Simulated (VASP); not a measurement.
# Al3B2W (P-3m1) in VASP: further runs

The runs below take Al3B2W through single point, with PBE.

All numbers are computed with VASP 6.6.1; they aren't measurements. Logs are shortened: lines on timing, memory, paths and dates and some standing lists are left out, and cuts for length are marked.

**1. The cell of the first run**

Symmetry: P-3m1, No. 164, trigonal system. Conventional cell: a = 4.083 Å, b = 4.083 Å, c = 4.977 Å, α = 90.00°, β = 90.00°, γ = 120.00°. Within 3.1 Å of Al (site symmetry 3m) lie 5 B at 2.36 to 2.53 Å and 3 W at 2.65 Å and 3 Al at 2.68 Å. Within 3.3 Å of Al (site symmetry -3m) lie 2 W at 2.49 Å and 6 B at 2.66 Å and 6 Al at 2.68 Å. Within 3.1 Å of B (site symmetry 3m) lie 8 Al at 2.36 to 2.66 Å and 3 W at 2.67 Å. Within 3.3 Å of W (site symmetry -3m) lie 8 Al at 2.49 to 2.65 Å and 6 B at 2.67 Å.

**2. Single point, PBE**

File INCAR:

```
SYSTEM = Al3B2W
ALGO     = Normal         ! electronic algorithm
EDIFF    = 1E-6           ! SCF threshold, eV
ENCUT    = 500            ! plane-wave cutoff, eV
GGA      = PE             ! functional
GGA_COMPAT= .False.      
ISIF     = 2              ! what is computed and relaxed
ISMEAR   = 0              ! smearing method
LASPH    = .True.         ! aspherical terms in the spheres
LCHARG   = .False.        ! write CHGCAR
LREAL    = .False.        ! projectors in reciprocal space
LWAVE    = .False.        ! write WAVECAR
NBANDS   = 24             ! bands
NELM     = 120            ! most SCF steps
PREC     = Accurate       ! precision mode
SIGMA    = 0.2            ! smearing width, eV
```

File KPOINTS:

```
k-points
0
Gamma
  5 5 3
  0 0 0
```

File POSCAR:

```
Al3B2W
1.0
    4.0831668972     -0.0000000031      0.0000000000
   -2.0415834459      3.5361262624      0.0000000000
    0.0000000000      0.0000000000      4.9766671298
Al B W
3 2 1
Direct
    0.3333333333      0.6666666667      0.2576395896
    0.6666666667      0.3333333333      0.7423604104
    0.0000000000      0.0000000000      0.0000000000
    0.3333333333      0.6666666667      0.7502597184
    0.6666666667      0.3333333333      0.2497402816
    0.0000000000      0.0000000000      0.5000000000
```

Potentials or basis: VASP PAW PBE potentials, release 64 (Al, B, W_sv).

Command:

```bash
> cat potpaw_PBE.64/Al/POTCAR potpaw_PBE.64/B/POTCAR potpaw_PBE.64/W_sv/POTCAR > POTCAR
> mpirun -np 1 vasp_std > vasp.out
```

OUTCAR:

```text
SYSTEM = Al3B2W
   EDIFF = 1E-6
   ENCUT = 500
   GGA = PE
   ISIF = 2
   ISMEAR = 0
   LASPH = .True.
   LREAL = .False.
   NELM = 120
   PREC = Accurate

 ion  position               nearest neighbor table
   1  0.333  0.667  0.258-   5 2.36   5 2.36   5 2.36   4 2.45   4 2.53   6 2.65   6 2.65   6 2.65
                             3 2.68   3 2.68   3 2.68
   2  0.667  0.333  0.742-   4 2.36   4 2.36   4 2.36   5 2.45   5 2.53   6 2.65   6 2.65   6 2.65
                             3 2.68   3 2.68   3 2.68
   3  0.000  0.000  0.000-   6 2.49   6 2.49   4 2.66   5 2.66   4 2.66   5 2.66   5 2.66   4 2.66
                             1 2.68   2 2.68   1 2.68   2 2.68   1 2.68   2 2.68
   4  0.333  0.667  0.750-   2 2.36   2 2.36   2 2.36   1 2.45   1 2.53   3 2.66   3 2.66   3 2.66
                             6 2.67   6 2.67   6 2.67
   5  0.667  0.333  0.250-   1 2.36   1 2.36   1 2.36   2 2.45   2 2.53   3 2.66   3 2.66   3 2.66
                             6 2.67   6 2.67   6 2.67
   6  0.000  0.000  0.500-   3 2.49   3 2.49   1 2.65   2 2.65   1 2.65   2 2.65   2 2.65   1 2.65
                             5 2.67   4 2.67   5 2.67   4 2.67   5 2.67   4 2.67

  LATTYP: Found a hexagonal cell.
 ALAT       =     4.0831668972
 C/A-ratio  =     1.2188253028

  Lattice vectors:

 A1 = (   4.0831668972,  -0.0000000031,   0.0000000000)
 A2 = (  -2.0415834459,   3.5361262624,   0.0000000000)
 A3 = (   0.0000000000,   0.0000000000,   4.9766671298)

Analysis of symmetry for initial positions (statically):
=====================================================================
 Subroutine PRICEL returns:
 Original cell was already a primitive cell.

 Routine SETGRP: Setting up the symmetry group for a
 hexagonal supercell.

 Subroutine GETGRP returns: Found 12 space group operations
 (whereof 12 operations were pure point group operations)
 out of a pool of 24 trial point group operations.

The static configuration has the point symmetry D_3d.

Analysis of symmetry for dynamics (positions and initial velocities):
=====================================================================
 Subroutine PRICEL returns:
 Original cell was already a primitive cell.

 Routine SETGRP: Setting up the symmetry group for a
 hexagonal supercell.

 Subroutine GETGRP returns: Found 12 space group operations
 (whereof 12 operations were pure point group operations)
 out of a pool of 24 trial point group operations.

The dynamic configuration has the point symmetry D_3d.

 Subroutine INISYM returns: Found 12 space group operations
 (whereof 12 operations are pure point group operations),
 and found     1 'primitive' translations

----------------------------------------------------------------------------------------

                                     Primitive cell

  volume of cell :      71.8561

  direct lattice vectors                    reciprocal lattice vectors
     4.083166897 -0.000000003  0.000000000     0.244907942  0.141397666  0.000000000
    -2.041583446  3.536126262  0.000000000     0.000000000  0.282795332  0.000000000
     0.000000000  0.000000000  4.976667130     0.000000000  0.000000000  0.200937691

  length of vectors
     4.083166897  4.083166897  4.976667130     0.282795332  0.282795332  0.200937691

  position of ions in fractional coordinates (direct lattice)
     0.333333333  0.666666667  0.257639590
     0.666666667  0.333333333  0.742360410
     0.000000000  0.000000000  0.000000000
     0.333333333  0.666666667  0.750259718
     0.666666667  0.333333333  0.249740282
     0.000000000  0.000000000  0.500000000

  ion indices of the primitive-cell ions
   primitive index   ion index
                 1           1
                 2           2
                 3           3
                 4           4
                 5           5
                 6           6

----------------------------------------------------------------------------------------

 KPOINTS: k-points

Automatic generation of k-mesh.
 Grid dimensions read from file:
 generate k-points for:    5    5    3

 Generating k-lattice:

  Cartesian coordinates                     Fractional coordinates (reciprocal lattice)
     0.048981588  0.028279533  0.000000000     0.200000000  0.000000000  0.000000000
     0.000000000  0.056559066  0.000000000     0.000000000  0.200000000  0.000000000
     0.000000000  0.000000000  0.066979230     0.000000000  0.000000000  0.333333333

  Length of vectors
     0.056559066  0.056559066  0.066979230

  Shift w.r.t. Gamma in fractional coordinates (k-lattice)
     0.000000000  0.000000000  0.000000000

 Subroutine IBZKPT returns following result:
 ===========================================

 Found     12 irreducible k-points:

 Following reciprocal coordinates:
            Coordinates               Weight
  0.000000  0.000000  0.000000      1.000000
  0.200000  0.000000  0.000000      6.000000
  0.400000 -0.000000  0.000000      6.000000
  0.200000  0.200000  0.000000      6.000000
  0.400000  0.200000  0.000000      6.000000
  0.000000  0.000000  0.333333      2.000000
  0.200000  0.000000  0.333333      6.000000
 -0.000000  0.200000  0.333333      6.000000
  0.400000 -0.000000  0.333333      6.000000
 -0.000000  0.400000  0.333333      6.000000
  0.200000  0.200000  0.333333     12.000000
  0.400000  0.200000  0.333333     12.000000
   k-points           NKPTS =     12   k-points in BZ     NKDIM =     12   number of bands    NBANDS=     24
   number of dos      NEDOS =    301   number of ions     NIONS =      6
   total plane-waves  NPLWV =  32400
   dimension x,y,z NGX =    30 NGY =   30 NGZ =   36
   dimension x,y,z NGXF=    60 NGYF=   60 NGZF=   72
   ions per type =               3   2   1
   NGX,Y,Z   is equivalent  to a cutoff of  12.21, 12.21, 12.03 a.u.
   NGXF,Y,Z  is equivalent  to a cutoff of  24.43, 24.43, 24.05 a.u.
 SYSTEM =  Al3B2W
   PREC   = accura    normal or accurate (medium, high low for compatibility)
   ISTART =      0    job   : 0-new  1-cont  2-samecut
   ICHARG =      2    charge: 1-file 2-atom 10-const
   ISPIN  =      1    spin polarized calculation?
   LNONCOLLINEAR =      F non collinear calculations
   LSORBIT =      F    spin-orbit coupling
   LASPH  =      T    aspherical Exc in radial PAW
   ENCUT  =  500.0 eV  36.75 Ry    6.06 a.u.   7.44  7.44  9.07*2*pi/ulx,y,z
   NELM   =    120;   NELMIN=  2; NELMDL= -5     # of ELM steps
   EDIFF  = 0.1E-05   stopping-criterion for ELM
   LREAL  =      F    real-space projection
   EDIFFG = 0.1E-04   stopping-criterion for IOM
   NSW    =      0    number of steps for IOM
   IBRION =     -1    ionic relax: 0-MD 1-quasi-New 2-CG
   NFREE  =      0    steps in history (QN), initial steepest desc. (CG)
   ISIF   =      2    stress and relaxation
   ISYM   =      2    0-nonsym 1-usesym 2-fastsym
   POTIM  = 0.5000    time-step for ionic-motion
   TEBEG  =    0.0;   TEEND  =   0.0 temperature during run
   PSTRESS=    0.0 pullay stress
   NELECT =      29.0000    total number of electrons
   NUPDOWN=      -1.0000    fix difference up-down
   EMIN   =  10.00;   EMAX   =-10.00  energy-range for DOS
   EFERMI =   0.00;   METHOD = LEGACY
   ISMEAR =     0;   SIGMA  =   0.20  broadening in eV -4-tet -1-fermi 0-gaus
   EFERMI_NEDOS =   21; number of points for ismear=-14 and -15
   IALGO  =     38    algorithm
   IMIX   =      4    mixing-type and parameters
     AMIX     =   0.40;   BMIX     =  1.00
     AMIX_MAG =   1.60;   BMIX_MAG =  1.00
  volume/ion in A,a.u.               =      11.98        80.82
  Fermi-wavevector in a.u.,A,eV,Ry     =   1.209817  2.286223 19.914263  1.463657
  Thomas-Fermi vector in A             =   2.345383
   LORBIT       =      0    0 simple, 1 ext, 2 COOP (PROOUT), +10 PAW based schemes
   GGA     = PE    functional components
   LHFCALC =     F    Hartree Fock is set to
   AEXX    =    0.0000 exact exchange contribution
   IVDW    =     0    specifies the selected vdW correction
   LEPSILON=     F    determine dielectric tensor
   LRPA    =     F    only Hartree local field effects (RPA)
 non-spin polarized calculation
 Gauss-broadening in eV      SIGMA  =   0.20
  energy-cutoff  :      500.00
  volume of cell :       71.86
 maximum number of plane-waves:      1861
 NGX is ok and might be reduce to    30
   NGX = 15   NGY = 15   NGZ = 19

 number of electron      29.0000004 magnetization

 Free energy of the ion-electron system (eV)
  ---------------------------------------------------
  ext. energy  EPLUGINS =         0.00000000
  ---------------------------------------------------
  free energy    TOTEN  =       -34.96635718 eV

  energy without entropy =      -34.87592249  energy(sigma->0) =      -34.92113983

 E-fermi :   9.3507     XC(G=0): -11.7090

 val. band max:        9.3422618017   @ k =   0.2000   0.2000   0.3333
 cond. band min:       9.4385334215   @ k =   0.2000   0.2000   0.0000
 fundamental gap:      0.0962716198
 Fermi energy:         9.3507160188

 k-point     1 :       0.0000    0.0000    0.0000
  band No.  band energies     occupation
      1     -63.8280      2.00000
      2     -28.2913      2.00000
      3     -28.1074      2.00000
      4     -28.1074      2.00000
      5      -3.0909      2.00000
      6       2.3198      2.00000
[... 16 lines left out ...]
     23      17.1092      0.00000
     24      17.1095      0.00000

 k-point     2 :       0.2000    0.0000    0.0000
  band No.  band energies     occupation
      1     -63.8279      2.00000
      2     -28.2903      2.00000
      3     -28.1158      2.00000
      4     -28.1095      2.00000
      5      -2.6049      2.00000
      6       2.3097      2.00000
[... 16 lines left out ...]
     23      14.9533      0.00000
     24      15.1918      0.00000
[... 241 lines left out ...]
     23      15.4075      0.00000
     24      16.7975      0.00000

 k-point    12 :       0.4000    0.2000    0.3333
  band No.  band energies     occupation
      1     -63.8275      2.00000
      2     -28.2910      2.00000
      3     -28.1289      2.00000
      4     -28.1187      2.00000
      5       0.3501      2.00000
      6       0.7433      2.00000
[... 16 lines left out ...]
     23      15.8185      0.00000
     24      16.1869      0.00000

------------------------ aborting loop because EDIFF is reached ----------------------------------------

  FORCE on cell =-STRESS in cart. coord.  units (eV):
  Direction    XX          YY          ZZ          XY          YZ          ZX
  --------------------------------------------------------------------------------------
  -------------------------------------------------------------------------------------
  Total       -0.0033098     -0.0033098     -0.0839218     -0.0000000      0.0000000      0.0000000
  in kB       -0.0737995     -0.0737995     -1.8712083     -0.0000000      0.0000000      0.0000000
  external PRESSURE =      -0.6729358 kB  Pullay stress =       0.0000000 kB

 VOLUME and BASIS-vectors are now :
 -----------------------------------------------------------------------------
  energy-cutoff  :      500.00
  volume of cell :       71.86
      direct lattice vectors                 reciprocal lattice vectors
     4.083166897 -0.000000003  0.000000000     0.244907942  0.141397666  0.000000000
    -2.041583446  3.536126262  0.000000000     0.000000000  0.282795332  0.000000000
     0.000000000  0.000000000  4.976667130     0.000000000  0.000000000  0.200937691

 POSITION                                       TOTAL-FORCE (eV/Angst)
 -----------------------------------------------------------------------------------
      0.00000      2.35742      1.28219         0.000000     -0.000000     -0.021214
      2.04158      1.17871      3.69448        -0.000000     -0.000000      0.021214
      0.00000      0.00000      0.00000        -0.000000      0.000000      0.000000
      0.00000      2.35742      3.73379         0.000000     -0.000000      0.005463
      2.04158      1.17871      1.24287        -0.000000      0.000000     -0.005463
      0.00000      0.00000      2.48833        -0.000000      0.000000      0.000000
 -----------------------------------------------------------------------------------
    total drift:                                0.000000     -0.000000      0.000000

  FREE ENERGIE OF THE ION-ELECTRON SYSTEM (eV)
  ---------------------------------------------------
  free  energy   TOTEN  =       -34.9663571769 eV

  energy  without entropy=      -34.8759224921  energy(sigma->0) =      -34.92113983
```

Run time: 9.6 s. Hardware: 1 thread of Intel Xeon 6975P-C (Granite Rapids), shared host; peak memory 0.18 GiB.

Results:

* Free energy: -34.9664 eV
* Pressure: -0.1 GPa
* Largest force: 0.021 eV/Å

Forces in eV/Å, atoms in the order of the input:
```
Al   0.000  0.000 -0.021
Al   0.000  0.000  0.021
Al   0.000  0.000  0.000
B    0.000  0.000  0.005
B    0.000  0.000 -0.005
W    0.000  0.000  0.000
```

Caveat: the k points lie up to 0.42 Å⁻¹ apart; spin-orbit coupling is left out, which moves the levels of the heavy elements.

**3. Single point, PBE**

This run uses another cell than the first one, of 12.84 Å³/atom, 1.072 times its volume.

File INCAR:

```
  PREC = Accurate
  ENCUT = 500
  EDIFF = 1E-6
  ISMEAR = 0
  SIGMA = 0.2
  LREAL = False
  LASPH = True
  NELM = 120
  ALGO = Normal
  ISIF = 2
  LWAVE = False
  LCHARG = False
  GGA = PE
  NBANDS = 24
  GGA_COMPAT = False
```

File KPOINTS:

```
Automatic mesh
0
Gamma
  6 6 2
```

File POSCAR:

```
Al3B2W
1.0
    3.4652169819     -0.0000000030      0.0000000000
   -1.7326084884      3.0009659375      0.0000000000
    0.0000000000      0.0000000000      7.4076365749
Al B W
3 2 1
Direct
    0.3333333333      0.6666666667      0.2375343399
    0.6666666667      0.3333333333      0.7624656601
    0.0000000000      0.0000000000      0.5000000000
    0.3333333333      0.6666666667      0.6866381862
    0.6666666667      0.3333333333      0.3133618138
    0.0000000000      0.0000000000      0.0000000000
```

Potentials or basis: VASP PAW PBE potentials, release 64 (Al, B, W_sv).

Command:

```bash
> cat potpaw_PBE.64/Al/POTCAR potpaw_PBE.64/B/POTCAR potpaw_PBE.64/W_sv/POTCAR > POTCAR
> mpirun -np 1 vasp_std > vasp.out
```

It took 13 s on 1 thread of Intel Xeon 6975P-C (Granite Rapids), shared host; peak memory 0.19 GiB.

It converged, with:

```yaml
Free_energy: -33.8175 eV
Pressure: 0.4 GPa
Largest_force: 0.066 eV/Å
```

Forces on the atoms (eV/Å):
```
Al   0.000  0.000  0.003
Al   0.000  0.000 -0.003
Al   0.000  0.000  0.000
B    0.000  0.000  0.066
B    0.000  0.000 -0.066
W    0.000  0.000  0.000
```

Levels at points of the mesh, in eV from the Fermi level:
```csv
k point,band 11,band 12,band 13,band 14,band 15,band 16,band 17,band 18
"(0.00, 0.00, 0.00)",-1.68,-0.75,-0.75,0.11,0.11,0.81,0.81,2.01
"(0.50, 0.00, 0.00)",-2.49,-2.47,-2.41,-1.21,0.88,1.01,1.65,1.72
"(0.00, 0.00, 0.50)",-1.09,-0.74,-0.74,-0.34,-0.34,1.29,1.29,3.61
"(0.50, 0.00, 0.50)",-3.03,-1.69,-1.45,-1.00,-0.08,0.02,1.39,1.64
```

Caveat: the k points lie up to 0.42 Å⁻¹ apart; spin-orbit coupling is left out, which moves the levels of the heavy elements.
